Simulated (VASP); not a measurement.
Write the native input for VASP 6.6.1 that does the following.

```
Task                   : single point
Functional             : PBEsol
Potentials or basis    : VASP PAW PBE potentials, release 64 (Pb_d)
Cutoff                 : 500 eV
k mesh                 : 18 × 18 × 18
Occupations            : gaussian, width 0.1 eV
Spin                   : no spin polarisation
Dipole correction      : no
Further INCAR settings : ALGO = Normal; EDIFF = 1e-06; NBANDS = 13
```

The structure of Pb lies in POSCAR:

```
Pb
1.0
    1.7461298404      1.0081285334      2.8401428628
   -1.7461298404      1.0081285334      2.8401428628
    0.0000000000     -2.0162570668      2.8401428628
Pb
1
Direct
    0.0000000000      0.0000000000      0.0000000000
```

One way to write it, as run:

INCAR

```
PREC     = Accurate       # precision mode
ENCUT    = 500            # plane-wave cutoff, eV
EDIFF    = 1E-6           # SCF threshold, eV
ISMEAR   = 0              # smearing method
SIGMA    = 0.1            # smearing width, eV
LREAL    = False          # projectors in reciprocal space
LASPH    = True           # aspherical terms in the spheres
NELM     = 120            # most SCF steps
ALGO     = Normal         # electronic algorithm
ISIF     = 2              # what is computed and relaxed
LWAVE    = False          # write WAVECAR
LCHARG   = True           # write CHGCAR
GGA      = PS             # functional
LELF     = True           # ELF
LVHAR    = True         
NBANDS   = 13             # bands
GGA_COMPAT= False
```

KPOINTS

```
regular mesh
0
Gamma
  18 18 18
```

Potentials or basis: VASP PAW PBE potentials, release 64 (Pb_d).

Launch:

```bash
$ cat potpaw_PBE.64/Pb_d/POTCAR > POTCAR
$ mpirun -np 1 vasp_std > vasp.out
```

Results of the run:

```
Pressure               : -0.1 GPa
Band gap on the k mesh : zero (bands 7 and 8 overlap by 9.05 eV)
```

Caveat: the PAW data sets were made with another functional, which shifts forces and pressure a little; spin-orbit coupling is left out, which moves the levels of the heavy elements.

It took 3.4 min on 1 thread of Intel(R) Xeon(R) Processor (Emerald Rapids), with other jobs on the host, peak memory 0.32 GiB.
